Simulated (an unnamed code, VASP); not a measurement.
# SrSi2Au in VASP and in the unnamed code

File INCAR:

```
SYSTEM = SrSi2Au
ALGO = Normal
EDIFF = 1E-6
ENCUT = 520
GGA = PE
ISIF = 2
ISMEAR = 0
LASPH = .TRUE.
LCHARG = .FALSE.
LREAL = .FALSE.
LWAVE = .FALSE.
NBANDS = 22
NELM = 80
PREC = Accurate
SIGMA = 0.1
```

KPOINTS

```
k-points
0
G
  12 10 10
  0 0 0
```

The input POSCAR:

```
SrSi2Au
1.0
    4.1930079000      0.0000000000      0.0000000000
    0.0000000000      4.7216379000      0.0000000000
    0.0000000000      0.0000000000      5.0019789000
Sr Si Au
1 2 1
Direct
    0.0000000000      0.5000000000      0.0000000000
    0.5000000000      0.0000000000      0.7664350000
    0.5000000000      0.0000000000      0.2335650000
    0.0000000000      0.0000000000      0.5000000000
```

Input for the unnamed code:

```yaml
crystal:
  lattice:
    - [4.1930079, 0.0, 0.0]
    - [0.0, 4.7216379, 0.0]
    - [0.0, 0.0, 5.0019789]
  atoms:
    - { symbol: Sr, position: [0.0, 0.5, 0.0] }
    - { symbol: Si, position: [0.5, 0.0, 0.766435] }
    - { symbol: Si, position: [0.5, 0.0, 0.233565] }
    - { symbol: Au, position: [0.0, 0.0, 0.5] }
basis:
  ecutwfc: 420
kpoints:
  mp_grid: { grid: [12, 10, 10] }
  band_path:
    path:
      - [[0.0, 0.0, 0.0], [0.5, 0.0, 0.0], [0.5, 0.5, 0.0], [0.0, 0.5, 0.0], [0.0, 0.0, 0.0], [0.0, 0.0, 0.5], [0.5, 0.0, 0.5], [0.5, 0.5, 0.5], [0.0, 0.5, 0.5], [0.0, 0.0, 0.5]]
      - [[0.5, 0.0, 0.0], [0.5, 0.0, 0.5]]
      - [[0.0, 0.5, 0.0], [0.0, 0.5, 0.5]]
      - [[0.5, 0.5, 0.0], [0.5, 0.5, 0.5]]
    npoints: 14
hamiltonian:
  xc: pbe
scf:
  occupations: { method: gaussian, width: 0.1 }
  n_extra_bands: 10
output:
  forces: true
  stress: true
  eigenvalues: true
  populations: true
  dos: { projected: true, de: 0.02, nscf_kmesh: { grid: [15, 12, 12] } }
  bader: true
  write_density: true
  write_potential: true
  elf: true
  volumetric_format: npy
```

Alike in both runs: task single point; functional PBE; k mesh 12 × 10 × 10; occupations gaussian, width 0.1 eV; no spin polarisation.

|  | VASP | unnamed code |
| --- | --- | --- |
| version | VASP 6.6.1 | unnamed code |
| potentials or method | VASP PAW PBE potentials, release 64 (Sr_sv, Si, Au) | scalar-relativistic, plane waves, PAW |
| plane-wave cutoff (eV) | 520 | 420 |
| valence electrons in the cell | 29 | 37 |

The unnamed code gave:

| Quantity | Value |
| --- | --- |
| gap on the k mesh at the Fermi level (eV) | none |
| pressure (GPa) | 0.0 |
| rms of the force components (eV/Å) | 0.001 |

Problem. Which values does VASP return?

Solution. gap on the k mesh at the Fermi level (eV): none; pressure (GPa): 0.0; rms of the force components (eV/Å): 0.006.

Atom by atom the forces differ by 0.005 eV/Å (rms over components). A gap of «none» marks a metal or a gap that the smearing closes. VASP's potentials hold 29 valence electrons a cell and the unnamed code's 37, so a difference there can come from the potentials and not from the codes.

Spin-orbit coupling is off throughout.

How long it took:

- unnamed code: 102 s of wall time on 1 thread of an Arm Neoverse V2, started by `dft run input.yaml --threads 1 --pin off --max-ram 3072MiB --backend cpu --events-out ev --progress --plain --runs-dir out`.

Each run was timed once on a host shared with other jobs, which can slow it. A run may also have computed things that aren't shown. The unnamed code was a development build. These times show the scale of the cost.
